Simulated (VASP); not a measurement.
Runs of VASP 6.6.1 on F. The typed cell holds 4 atoms: a = 3.184 Å, b = 3.199 Å, c = 7.254 Å, α = 100.56°, β = 100.42°, γ = 61.58°. 

```csv
k mesh,gap on the mesh (eV),pressure (GPa),largest force (eV/Å)
2 × 2 × 1,(a),-2.3,3.28
6 × 6 × 2,1.46,-2.8,3.27
1 × 1 × 1,-,16.1,4.19
4 × 4 × 2,1.46,-2.8,3.27
```

Alike in all rows: task single point; level PBEsol; potentials or basis VASP PAW PBE potentials, release 64 (F); no spin polarisation; cell as given; cutoff (eV) 600; smearing gaussian 0.02 eV.

Question: Fill in the values left out.

Answer: (a) 1.49.

Caveats: all runs use coarse meshes; the PAW data sets were made with another functional, which shifts forces and pressure a little.

A k mesh can miss the band edges.

Timing: 4 timed runs behind this (PBEsol single point; inputs of 4 atoms) needed 10 to 86 s of wall time each, on one MPI rank of Intel Xeon 8481C. The hosts were shared, so the times are rough.
